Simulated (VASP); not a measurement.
# Si (Pm-3m) in VASP: a series of runs, part 2 of 2

VASP 6.6.1.

### Step 5. Relaxation of cell and atoms, PBE

This run uses another cell than the first one, of 19.11 Å³/atom.

File INCAR:

```
  ALGO = Normal
  EDIFF = 1E-7
  EDIFFG = -0.04
  ENCUT = 500
  GGA = PE
  GGA_COMPAT = False
  IBRION = 2
  ISIF = 3
  ISMEAR = 0
  LASPH = True
  LCHARG = False
  LREAL = False
  LWAVE = False
  NELM = 120
  NELMIN = 4
  NSW = 90
  PREC = Accurate
  SIGMA = 0.1
```

File KPOINTS:

```
k-points
0
Gamma
  4 4 4
```

File POSCAR:

```
Si
1.0
    4.2437865100      0.0000000000      0.0000000000
    0.0000000000      4.2437865100      0.0000000000
    0.0000000000      0.0000000000      4.2437865100
Si
4
Direct
    0.5000000000      0.0000000000      0.0000000000
    0.0000000000      0.5000000000      0.0000000000
    0.0000000000      0.0000000000      0.5000000000
    0.0000000000      0.0000000000      0.0000000000
```

Potentials or basis: VASP PAW PBE potentials, release 64 (Si).

On the command line:

```sh
> cat potpaw_PBE.64/Si/POTCAR > POTCAR
> mpirun -np 1 vasp_std > vasp.out
```

OUTCAR:

```text
EDIFF = 1E-7
   EDIFFG = -0.04
   ENCUT = 500
   GGA = PE
   IBRION = 2
   ISIF = 3
   ISMEAR = 0
   LASPH = True
   LREAL = False
   NELM = 120
   NELMIN = 4
   NSW = 90
   PREC = Accurate

 ion  position               nearest neighbor table
   1  0.500  0.000  0.000-   4 2.12   4 2.12   2 3.00   3 3.00   2 3.00   2 3.00   3 3.00   3 3.00
                             3 3.00   2 3.00
   2  0.000  0.500  0.000-   4 2.12   4 2.12   1 3.00   3 3.00   1 3.00   3 3.00   3 3.00   3 3.00
                             1 3.00   1 3.00
   3  0.000  0.000  0.500-   4 2.12   4 2.12   1 3.00   1 3.00   2 3.00   2 3.00   2 3.00   2 3.00
                             1 3.00   1 3.00
   4  0.000  0.000  0.000-   1 2.12   2 2.12   3 2.12   3 2.12   2 2.12   1 2.12

  LATTYP: Found a simple cubic cell.
 ALAT       =     4.2437865100

  Lattice vectors:

 A1 = (   4.2437865100,   0.0000000000,   0.0000000000)
 A2 = (   0.0000000000,   4.2437865100,   0.0000000000)
 A3 = (   0.0000000000,   0.0000000000,   4.2437865100)

Analysis of symmetry for initial positions (statically):
=====================================================================
 Subroutine PRICEL returns:
 Original cell was already a primitive cell.

 Routine SETGRP: Setting up the symmetry group for a
 simple cubic supercell.

 Subroutine GETGRP returns: Found 48 space group operations
 (whereof 48 operations were pure point group operations)
 out of a pool of 48 trial point group operations.

The static configuration has the point symmetry O_h .

Analysis of symmetry for dynamics (positions and initial velocities):
[... 148 lines left out ...]
  free energy    TOTEN  =       -14.98086163 eV

  energy without entropy =      -14.97030884  energy(sigma->0) =      -14.97558523

 E-fermi :   6.5670     XC(G=0):  -9.4730

 val. band max:        6.4808571935   @ k =   0.5000   0.2500   0.2500
 cond. band min:       6.6621653273   @ k =   0.5000   0.0000   0.0000
 fundamental gap:      0.1813081338
 Fermi energy:         6.5670030229

 k-point     1 :       0.0000    0.0000    0.0000
  band No.  band energies     occupation
      1      -7.4614      2.00000
      2       0.3549      2.00000
      3       0.3549      2.00000
      4       0.3549      2.00000
      5       1.1404      2.00000
      6       1.1404      2.00000
      7       4.2931      2.00000
      8       8.9944      0.00000
      9       8.9944      0.00000
     10       8.9944      0.00000
     11       9.4586      0.00000
     12       9.4586      0.00000
[... 208 lines left out ...]
--------------------------------------- Ionic step        3  -------------------------------------------

 number of electron      15.9999999 magnetization

 Free energy of the ion-electron system (eV)
  ---------------------------------------------------
  ext. energy  EPLUGINS =         0.00000000
  ---------------------------------------------------
  free energy    TOTEN  =       -16.74302336 eV

  energy without entropy =      -16.73643109  energy(sigma->0) =      -16.73972722

 E-fermi :   3.7463     XC(G=0):  -8.3881

 val. band max:        3.6672106591   @ k =   0.5000   0.5000   0.0000
 cond. band min:       3.8512548939   @ k =   0.2500   0.2500   0.0000
 fundamental gap:      0.1840442348
 Fermi energy:         3.7463068152

 k-point     1 :       0.0000    0.0000    0.0000
  band No.  band energies     occupation
      1      -8.2220      2.00000
      2      -1.7554      2.00000
      3      -1.7554      2.00000
      4      -1.1410      2.00000
      5      -1.1410      2.00000
      6      -1.1410      2.00000
      7       1.5760      2.00000
      8       5.7295      0.00000
      9       5.7295      0.00000
     10       5.7295      0.00000
     11       6.0419      0.00000
     12       6.0419      0.00000
[... 164 lines left out ...]
  FREE ENERGIE OF THE ION-ELECTRON SYSTEM (eV)
  ---------------------------------------------------
  free  energy   TOTEN  =       -16.7430233573 eV

  energy  without entropy=      -16.7364310921  energy(sigma->0) =      -16.73972722

 reached required accuracy - stopping structural energy minimisation
```

It took 25 s on 1 thread of Intel Xeon 8481C, shared host; peak memory 0.17 GiB.

Results:

```
Free energy                           : -16.7430 eV
Relaxed volume                        : 25.61 Å³/atom
Relaxed cell                          : a = 4.679 Å, b = 4.679 Å, c = 4.679 Å, α = 90.00°, β = 90.00°, γ = 90.00°
Space group after relaxing (to 0.1 Å) : Pm-3m (No. 221)
Energy gained by relaxing             : 440.5 meV/atom
Ionic steps                           : 3
Pressure after relaxing               : -0.1 GPa
Band gap on the k mesh                : zero (bands 8 and 9 overlap by 3.06 eV)
```

Step by step:
```csv
step,energy change (eV),largest force (eV/Å),pressure (GPa),volume (Å³)
1,0.0000,0.0000,28.14,76.43
2,-1.4731,0.0000,-4.46,119.89
3,-1.7622,0.0000,-0.15,102.46
```

Final structure:
```
CELL_PARAMETERS angstrom
4.67930 0.00000 0.00000
0.00000 4.67930 0.00000
0.00000 0.00000 4.67930
ATOMIC_POSITIONS crystal
Si 0.50000 0.00000 0.00000
Si 0.00000 0.50000 0.00000
Si 0.00000 0.00000 0.50000
Si 0.00000 0.00000 0.00000
```

Caveat: the k points lie up to 0.34 Å⁻¹ apart in the final cell, too coarse for converged energies and pressures of a metal; the volume moved by over 15 % at a fixed basis, so the end points are rough.

### Step 6. Overview

| task | cell | k mesh | gap on the mesh (eV) | pressure (GPa) | relaxed volume (Å³/atom) |
| --- | --- | --- | --- | --- | --- |
| relaxation of cell and atoms | relaxed from a = 4.675 Å, 4 atoms | 10 × 10 × 10 | none | 0.0 | 25.23 |
| single point | a = 4.675 Å, 4 atoms | 4 × 4 × 4 | none | 0.0 | - |
| single point | a = 4.658 Å, 4 atoms | 10 × 10 × 10 | none | 0.0 | - |
| relaxation of cell and atoms | relaxed from a = 4.244 Å, 4 atoms | 4 × 4 × 4 | none | -0.1 | 25.61 |

Alike in all rows: level PBE; potentials or basis VASP PAW PBE potentials, release 64 (Si); no spin polarisation; cutoff (eV) 500; smearing gaussian 0.1 eV.

Caveats: some runs use coarse meshes; the volume moved by over 15 % at a fixed basis, so the end points are rough (at least some runs).

Absolute energies hang on the potentials; compare differences alone.

The gap in the log of VASP goes by the Fermi energy; the results here count the filled bands.